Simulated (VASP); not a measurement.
# TePb (Fm-3m) in VASP: further runs

The runs below take TePb through single point, with r2SCAN+D3(BJ).

Everything below comes from runs of VASP 6.6.1. Logs are shortened: lines on timing, memory, paths and dates and some standing lists are left out, and cuts for length are marked.

## Step 1: The cell of the first run

Symmetry: Fm-3m, No. 225, cubic system. The conventional cell has a = 6.375 Å, b = 6.375 Å, c = 6.375 Å, α = 90.00°, β = 90.00°, γ = 90.00°. Within 4.2 Å of Pb (site symmetry m-3m) lie 6 Te at 3.19 Å. Te (site symmetry m-3m) has 6 Pb at 3.19 Å within 4.2 Å.

## Step 2: Single point, r2SCAN+D3(BJ)

POSCAR reads:

```
TePb
1.0
    0.0000000000      3.1873324849      3.1873324849
    3.1873324849      0.0000000000      3.1873324849
    3.1873324849      3.1873324849      0.0000000000
Pb Te
1 1
Direct
    0.0000000000      0.0000000000      0.0000000000
    0.5000000000      0.5000000000      0.5000000000
```

INCAR.step1 reads:

```
ALGO = Normal
EDIFF = 1E-4
ENCUT = 520
GGA = PE
ISMEAR = -1
LASPH = True
LCHARG = False
LREAL = False
LWAVE = True
NBANDS = 17
NELM = 80
PREC = Accurate
SIGMA = 0.05
```

INCAR.step2 reads:

```
ALGO = Normal
EDIFF = 1E-7
ENCUT = 520
ISIF = 2
ISMEAR = -1
ISTART = 1
IVDW = 12
LASPH = True
LCHARG = False
LMIXTAU = True
LREAL = False
LWAVE = False
METAGGA = R2SCAN
NBANDS = 17
NELM = 80
PREC = Accurate
SIGMA = 0.05
VDW_A1 = 0.49484001
VDW_A2 = 5.73083694
VDW_S6 = 1.0
VDW_S8 = 0.78981345
```

KPOINTS reads:

```
k-points
0
Gamma
  7 7 7
```

Potentials or basis: VASP PAW PBE potentials, release 64 (Pb_d, Te).

Launch:

```
> cat potpaw_PBE.64/Pb_d/POTCAR potpaw_PBE.64/Te/POTCAR > POTCAR
> cp INCAR.step1 INCAR
> mpirun -np 1 vasp_std > vasp.out
> cp INCAR.step2 INCAR
> mpirun -np 1 vasp_std > vasp.out
```

OUTCAR:

```text
EDIFF = 1E-7
   ENCUT = 520
   ISIF = 2
   ISMEAR = -1
   ISTART = 1
   IVDW = 12
   LASPH = True
   LREAL = False
   METAGGA = R2SCAN
   NELM = 80
   PREC = Accurate
 IVDW          = 12

 ion  position               nearest neighbor table
   1  0.000  0.000  0.000-   2 3.19   2 3.19   2 3.19   2 3.19   2 3.19   2 3.19
   2  0.500  0.500  0.500-   1 3.19   1 3.19   1 3.19   1 3.19   1 3.19   1 3.19

  LATTYP: Found a face centered cubic cell.
 ALAT       =     6.3746649698

  Lattice vectors:

 A1 = (   0.0000000000,   3.1873324849,   3.1873324849)
 A2 = (   3.1873324849,   0.0000000000,   3.1873324849)
 A3 = (   3.1873324849,   3.1873324849,   0.0000000000)

Analysis of symmetry for initial positions (statically):
=====================================================================
 Subroutine PRICEL returns:
 Original cell was already a primitive cell.

 Routine SETGRP: Setting up the symmetry group for a
 face centered cubic supercell.

 Subroutine GETGRP returns: Found 48 space group operations
 (whereof 48 operations were pure point group operations)
 out of a pool of 48 trial point group operations.

The static configuration has the point symmetry O_h .

Analysis of symmetry for dynamics (positions and initial velocities):
=====================================================================
 Subroutine PRICEL returns:
 Original cell was already a primitive cell.

 Routine SETGRP: Setting up the symmetry group for a
 face centered cubic supercell.

 Subroutine GETGRP returns: Found 48 space group operations
 (whereof 48 operations were pure point group operations)
 out of a pool of 48 trial point group operations.

The dynamic configuration has the point symmetry O_h .

 Subroutine INISYM returns: Found 48 space group operations
 (whereof 48 operations are pure point group operations),
 and found     1 'primitive' translations

----------------------------------------------------------------------------------------

                                     Primitive cell

  volume of cell :      64.7608

  direct lattice vectors                    reciprocal lattice vectors
     0.000000000  3.187332485  3.187332485    -0.156870989  0.156870989  0.156870989
     3.187332485  0.000000000  3.187332485     0.156870989 -0.156870989  0.156870989
     3.187332485  3.187332485  0.000000000     0.156870989  0.156870989 -0.156870989

  length of vectors
     4.507568828  4.507568828  4.507568828     0.271708524  0.271708524  0.271708524

  position of ions in fractional coordinates (direct lattice)
     0.000000000  0.000000000  0.000000000
     0.500000000  0.500000000  0.500000000

  ion indices of the primitive-cell ions
   primitive index   ion index
                 1           1
                 2           2

----------------------------------------------------------------------------------------

 KPOINTS: k-points

Automatic generation of k-mesh.
 Grid dimensions read from file:
 generate k-points for:    7    7    7

 Generating k-lattice:

  Cartesian coordinates                     Fractional coordinates (reciprocal lattice)
    -0.022410141  0.022410141  0.022410141     0.142857143  0.000000000  0.000000000
     0.022410141 -0.022410141  0.022410141     0.000000000  0.142857143  0.000000000
     0.022410141  0.022410141 -0.022410141     0.000000000  0.000000000  0.142857143

  Length of vectors
     0.038815503  0.038815503  0.038815503

  Shift w.r.t. Gamma in fractional coordinates (k-lattice)
     0.000000000  0.000000000  0.000000000

 Subroutine IBZKPT returns following result:
 ===========================================

 Found     20 irreducible k-points:

 Following reciprocal coordinates:
            Coordinates               Weight
  0.000000  0.000000  0.000000      1.000000
  0.142857  0.000000  0.000000      8.000000
  0.285714  0.000000  0.000000      8.000000
  0.428571  0.000000  0.000000      8.000000
  0.142857  0.142857  0.000000      6.000000
  0.285714  0.142857  0.000000     24.000000
[... 12 lines left out ...]
 -0.428571  0.428571  0.142857     24.000000
 -0.285714  0.428571  0.142857     24.000000
   k-points           NKPTS =     20   k-points in BZ     NKDIM =     20   number of bands    NBANDS=     17
   number of dos      NEDOS =    301   number of ions     NIONS =      2
   total plane-waves  NPLWV =  46656
   dimension x,y,z NGX =    36 NGY =   36 NGZ =   36
   dimension x,y,z NGXF=    72 NGYF=   72 NGZF=   72
   ions per type =               1   1
   NGX,Y,Z   is equivalent  to a cutoff of  13.28, 13.28, 13.28 a.u.
   NGXF,Y,Z  is equivalent  to a cutoff of  26.55, 26.55, 26.55 a.u.
 SYSTEM =  unknown system
   PREC   = accura    normal or accurate (medium, high low for compatibility)
   ISTART =      1    job   : 0-new  1-cont  2-samecut
   ICHARG =      0    charge: 1-file 2-atom 10-const
   ISPIN  =      1    spin polarized calculation?
   LNONCOLLINEAR =      F non collinear calculations
   LSORBIT =      F    spin-orbit coupling
   LASPH  =      T    aspherical Exc in radial PAW
   ENCUT  =  520.0 eV  38.22 Ry    6.18 a.u.   8.38  8.38  8.38*2*pi/ulx,y,z
   NELM   =     80;   NELMIN=  2; NELMDL=  0     # of ELM steps
   EDIFF  = 0.1E-06   stopping-criterion for ELM
   LREAL  =      F    real-space projection
   EDIFFG = 0.1E-05   stopping-criterion for IOM
   NSW    =      0    number of steps for IOM
   IBRION =     -1    ionic relax: 0-MD 1-quasi-New 2-CG
   NFREE  =      0    steps in history (QN), initial steepest desc. (CG)
   ISIF   =      2    stress and relaxation
   ISYM   =      2    0-nonsym 1-usesym 2-fastsym
   POTIM  = 0.5000    time-step for ionic-motion
   TEBEG  =    0.0;   TEEND  =   0.0 temperature during run
   PSTRESS=    0.0 pullay stress
   NELECT =      20.0000    total number of electrons
   NUPDOWN=      -1.0000    fix difference up-down
   EMIN   =  10.00;   EMAX   =-10.00  energy-range for DOS
   EFERMI =   0.00;   METHOD = LEGACY
   ISMEAR =    -1;   SIGMA  =   0.05  broadening in eV -4-tet -1-fermi 0-gaus
   EFERMI_NEDOS =   21; number of points for ismear=-14 and -15
   IALGO  =     38    algorithm
   IMIX   =      4    mixing-type and parameters
     AMIX     =   0.40;   BMIX     =  1.00
     AMIX_MAG =   1.60;   BMIX_MAG =  1.00
  volume/ion in A,a.u.               =      32.38       218.51
  Fermi-wavevector in a.u.,A,eV,Ry     =   1.106575  2.091123 16.660441  1.224508
  Thomas-Fermi vector in A             =   2.243078
   LORBIT       =      0    0 simple, 1 ext, 2 COOP (PROOUT), +10 PAW based schemes
   METAGGA = R2SCAN    functional components
   LHFCALC =     F    Hartree Fock is set to
   AEXX    =    0.0000 exact exchange contribution
   IVDW    =    12    specifies the selected vdW correction
   LEPSILON=     F    determine dielectric tensor
   LRPA    =     F    only Hartree local field effects (RPA)
 non-spin polarized calculation
  energy-cutoff  :      520.00
  volume of cell :       64.76
 maximum number of plane-waves:      1807
 NGX is ok and might be reduce to    36

 number of electron      19.9999999 magnetization

 Free energy of the ion-electron system (eV)
  ---------------------------------------------------
  ext. energy  EPLUGINS =         0.00000000
  ---------------------------------------------------
  free energy    TOTEN  =       -82.65172305 eV

  energy without entropy =      -82.65172263  energy(sigma->0) =      -82.65172284

 E-fermi :   6.5828     XC(G=0): -10.0157

 val. band max:        5.9868130217   @ k =   0.4286   0.0000   0.0000
 cond. band min:       7.1765065552   @ k =   0.4286   0.0000   0.0000
 fundamental gap:      1.1896935335
 Fermi energy:         6.5827645964

 k-point     1 :       0.0000    0.0000    0.0000
  band No.  band energies     occupation
      1     -11.3868      2.00000
      2     -11.3868      2.00000
      3     -11.3706      2.00000
      4     -11.3706      2.00000
      5     -11.3706      2.00000
      6      -6.8255      2.00000
[... 9 lines left out ...]
     16      12.1395      0.00000
     17      13.7445      0.00000

 k-point     2 :       0.1429    0.0000    0.0000
  band No.  band energies     occupation
      1     -11.3901      2.00000
      2     -11.3901      2.00000
      3     -11.3701      2.00000
      4     -11.3673      2.00000
      5     -11.3673      2.00000
      6      -6.6314      2.00000
[... 9 lines left out ...]
     16      12.5441      0.00000
     17      15.2049      0.00000

 k-point     3 :       0.2857    0.0000    0.0000
  band No.  band energies     occupation
      1     -11.3988      2.00000
      2     -11.3988      2.00000
      3     -11.3691      2.00000
      4     -11.3586      2.00000
      5     -11.3586      2.00000
      6      -6.0795      2.00000
[... 9 lines left out ...]
     16      13.6305      0.00000
     17      17.6893      0.00000

 k-point     4 :       0.4286    0.0000    0.0000
  band No.  band energies     occupation
      1     -11.4061      2.00000
      2     -11.4061      2.00000
      3     -11.3685      2.00000
      4     -11.3513      2.00000
      5     -11.3513      2.00000
      6      -5.3637      2.00000
[... 9 lines left out ...]
     16      15.2122      0.00000
     17      16.7485      0.00000

 k-point     5 :       0.1429    0.1429    0.0000
  band No.  band energies     occupation
      1     -11.3984      2.00000
      2     -11.3843      2.00000
      3     -11.3728      2.00000
      4     -11.3651      2.00000
      5     -11.3651      2.00000
      6      -6.5662      2.00000
[... 9 lines left out ...]
     16      13.2418      0.00000
     17      14.6874      0.00000

 k-point     6 :       0.2857    0.1429    0.0000
  band No.  band energies     occupation
      1     -11.4108      2.00000
      2     -11.3872      2.00000
      3     -11.3726      2.00000
      4     -11.3595      2.00000
      5     -11.3571      2.00000
      6      -6.1333      2.00000
[... 9 lines left out ...]
     16      14.3443      0.00000
     17      16.0931      0.00000

 k-point     7 :       0.4286    0.1429    0.0000
  band No.  band energies     occupation
      1     -11.4186      2.00000
      2     -11.3962      2.00000
      3     -11.3687      2.00000
      4     -11.3550      2.00000
      5     -11.3497      2.00000
      6      -5.4510      2.00000
[... 9 lines left out ...]
     16      15.7963      0.00000
     17      16.6721      0.00000

 k-point     8 :      -0.4286    0.1429    0.0000
  band No.  band energies     occupation
      1     -11.4160      2.00000
      2     -11.4032      2.00000
      3     -11.3657      2.00000
      4     -11.3532      2.00000
      5     -11.3498      2.00000
      6      -5.1063      2.00000
[... 9 lines left out ...]
     16      15.0852      0.00000
     17      17.2370      0.00000
[... 123 lines left out ...]
      1     -11.4681      2.00000
      2     -11.3819      2.00000
      3     -11.3740      2.00000
      4     -11.3412      2.00000
      5     -11.3412      2.00000
      6      -5.0274      2.00000
[... 9 lines left out ...]
     16      16.8428      0.00000
     17      17.9031      0.00000

 k-point    16 :      -0.4286    0.4286    0.0000
  band No.  band energies     occupation
      1     -11.4659      2.00000
      2     -11.3786      2.00000
      3     -11.3782      2.00000
      4     -11.3426      2.00000
      5     -11.3409      2.00000
      6      -4.8255      2.00000
[... 9 lines left out ...]
     16      16.6409      0.00000
     17      17.6400      0.00000

 k-point    17 :       0.4286    0.2857    0.1429
  band No.  band energies     occupation
      1     -11.4246      2.00000
      2     -11.3895      2.00000
      3     -11.3716      2.00000
      4     -11.3531      2.00000
      5     -11.3525      2.00000
      6      -5.6293      2.00000
[... 9 lines left out ...]
     16      15.5551      0.00000
     17      16.3223      0.00000

 k-point    18 :      -0.4286    0.2857    0.1429
  band No.  band energies     occupation
      1     -11.4315      2.00000
      2     -11.3955      2.00000
      3     -11.3654      2.00000
      4     -11.3559      2.00000
      5     -11.3465      2.00000
      6      -5.0309      2.00000
[... 9 lines left out ...]
     16      15.9698      0.00000
     17      17.1584      0.00000

 k-point    19 :      -0.4286    0.4286    0.1429
  band No.  band energies     occupation
      1     -11.4549      2.00000
      2     -11.3836      2.00000
      3     -11.3744      2.00000
      4     -11.3486      2.00000
      5     -11.3412      2.00000
      6      -4.8989      2.00000
[... 9 lines left out ...]
     16      16.9082      0.00000
     17      17.5654      0.00000

 k-point    20 :      -0.2857    0.4286    0.1429
  band No.  band energies     occupation
      1     -11.4464      2.00000
      2     -11.3910      2.00000
      3     -11.3655      2.00000
      4     -11.3569      2.00000
      5     -11.3413      2.00000
      6      -4.7438      2.00000
[... 9 lines left out ...]
     16      16.9139      0.00000
     17      17.5659      0.00000

------------------------ aborting loop because EDIFF is reached ----------------------------------------

 Edisp (eV)   -0.39393

 E8    (eV) :    -0.1520

  FORCE on cell =-STRESS in cart. coord.  units (eV):
  Direction    XX          YY          ZZ          XY          YZ          ZX
  --------------------------------------------------------------------------------------
  -------------------------------------------------------------------------------------
  Total       1.09427     1.09427     1.09427     0.00000    -0.00000     0.00000
  in kB      27.07207    27.07207    27.07207     0.00000    -0.00000     0.00000
  external pressure =       27.07 kB  Pullay stress =        0.00 kB

 VOLUME and BASIS-vectors are now :
 -----------------------------------------------------------------------------
  energy-cutoff  :      520.00
  volume of cell :       64.76
      direct lattice vectors                 reciprocal lattice vectors
     0.000000000  3.187332485  3.187332485    -0.156870989  0.156870989  0.156870989
     3.187332485  0.000000000  3.187332485     0.156870989 -0.156870989  0.156870989
     3.187332485  3.187332485  0.000000000     0.156870989  0.156870989 -0.156870989

 POSITION                                       TOTAL-FORCE (eV/Angst)
 -----------------------------------------------------------------------------------
      0.00000      0.00000      0.00000         0.000000      0.000000      0.000000
      3.18733      3.18733      3.18733        -0.000000     -0.000000     -0.000000
 -----------------------------------------------------------------------------------
    total drift:                               -0.000000      0.000000      0.000000

  FREE ENERGIE OF THE ION-ELECTRON SYSTEM (eV)
  ---------------------------------------------------
  free  energy   TOTEN  =       -83.0456521568 eV

  energy  without entropy=      -83.0456517295  energy(sigma->0) =      -83.04565194
```

Wall time 53 s (1 thread of Intel Xeon 6975P-C (Granite Rapids), shared host); peak memory 0.22 GiB.

What came out:

- Free energy: -83.0457 eV
- Pressure: 2.7 GPa
- Dispersion energy per atom: -0.197 eV

Caveat: this odd mesh misses L, so gap, dielectric constants and Born charges aren't listed; the PAW data sets were made with another functional, which shifts forces and pressure a little; spin-orbit coupling is left out, which moves the levels of the heavy elements.

## Step 3: Single point, r2SCAN+D3(BJ)

This run uses another cell than the first one, of 33.05 Å³/atom.

POSCAR reads:

```
TePb
1.0
    0.0000000000      3.2093147829      3.2093147829
    3.2093147829      0.0000000000      3.2093147829
    3.2093147829      3.2093147829      0.0000000000
Pb Te
1 1
Direct
    0.0000000000      0.0000000000      0.0000000000
    0.5000000000      0.5000000000      0.5000000000
```

INCAR.step1 reads:

```
PREC = Accurate
ENCUT = 520
ISMEAR = -1
SIGMA = 0.05
LREAL = False
LASPH = True
NELM = 60
NBANDS = 17
GGA = PE
ALGO = Normal
EDIFF = 1E-4
LWAVE = True
LCHARG = False
```

INCAR.step2 reads:

```
PREC = Accurate
ENCUT = 520
EDIFF = 1E-6
ISMEAR = -1
SIGMA = 0.05
LREAL = False
LASPH = True
NELM = 60
ALGO = Normal
ISIF = 2
LWAVE = False
LCHARG = False
METAGGA = R2SCAN
LMIXTAU = True
IVDW = 12
VDW_S6 = 1.0
VDW_S8 = 0.78981345
VDW_A1 = 0.49484001
VDW_A2 = 5.73083694
NBANDS = 17
ISTART = 1
```

KPOINTS reads:

```
Automatic mesh
0
Gamma
  7 7 7
```

Potentials or basis: VASP PAW PBE potentials, release 64 (Pb_d, Te).

Launch:

```
> cat potpaw_PBE.64/Pb_d/POTCAR potpaw_PBE.64/Te/POTCAR > POTCAR
> cp INCAR.step1 INCAR
> mpirun -np 1 vasp_std > vasp.out
> cp INCAR.step2 INCAR
> mpirun -np 1 vasp_std > vasp.out
```

Wall time 46 s (1 thread of Intel Xeon 6975P-C (Granite Rapids), shared host); peak memory 0.22 GiB.

The run converged. Its results:

| Property | Result |
| --- | --- |
| Free energy | -83.0641 eV |
| Pressure | 1.6 GPa |
| Dispersion energy per atom | -0.193 eV |

Levels at points of the mesh, in eV from the Fermi level:
```tsv
k point	band 8	band 9	band 10	band 11	band 12	band 13
(0.00, 0.00, 0.00)	-2.12	-2.12	-2.12	3.84	3.84	3.84
```

Caveat: this odd mesh misses L, so gap, dielectric constants and Born charges aren't listed; the PAW data sets were made with another functional, which shifts forces and pressure a little; spin-orbit coupling is left out, which moves the levels of the heavy elements.
